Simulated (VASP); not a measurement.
# ZrTi2B3: single point with PBE

ZrTi2B3:

```
Zr Ti B
1.0
     3.40137    0.00000    0.00000
    -1.70069    2.94567    0.00000
     0.00000    0.00000    8.70450
Zr Ti B
1 2 3
Direct
  0.00000 0.00000 0.62880
  0.00000 0.00000 0.31155
  0.00000 0.00000 0.94605
  0.50000 0.00000 0.12881
  0.00000 0.50000 0.12881
  0.50000 0.50000 0.12881
```

The cell was generated, and may not be a known phase.

* Program: VASP 6.6.1
* Task: single point
* Functional: PBE
* Potentials or basis: VASP PAW PBE potentials, release 64 (Zr_sv, Ti_sv, B)
* Cutoff: 500 eV
* k mesh: 5 × 5 × 3
* Occupations: gaussian, width 0.2 eV
* Spin: no spin polarisation
* Dipole correction: no
* Further INCAR settings: ALGO = Normal; EDIFF = 1e-06; NBANDS = 32

```json
{"Pressure": "0.1 GPa", "Largest force": "0.041 eV/Å", "Band gap on the k mesh": "zero (an odd number of electrons rules out a gap without spin polarisation)"}
```

Forces in eV/Å, atoms in the order of the input:
```
Zr   0.000  0.000  0.000
Ti   0.000  0.000  0.041
Ti   0.000  0.000 -0.041
B    0.000  0.000  0.000
B    0.000  0.000  0.000
B    0.000  0.000  0.000
```

Stress tensor (GPa, compression positive):
```
0.04 0.00 0.00
0.00 0.04 0.00
0.00 0.00 0.19
```

Levels at points of the mesh, in eV from the Fermi level:
| k point | band 20 | band 21 | band 22 | band 23 | band 24 | band 25 |
| --- | --- | --- | --- | --- | --- | --- |
| (0.00, 0.00, 0.00) | -0.89 | -0.89 | -0.83 | -0.27 | -0.19 | -0.19 |

It took 60 s on 1 thread of Intel Xeon 8481C (shared host), peak memory 0.22 GiB.

Caveat: the k points lie up to 0.43 Å⁻¹ apart, too coarse for converged energies and pressures of a metal; an odd number of electrons without spin polarisation forces a metal; a magnetic or distorted state may lie lower.
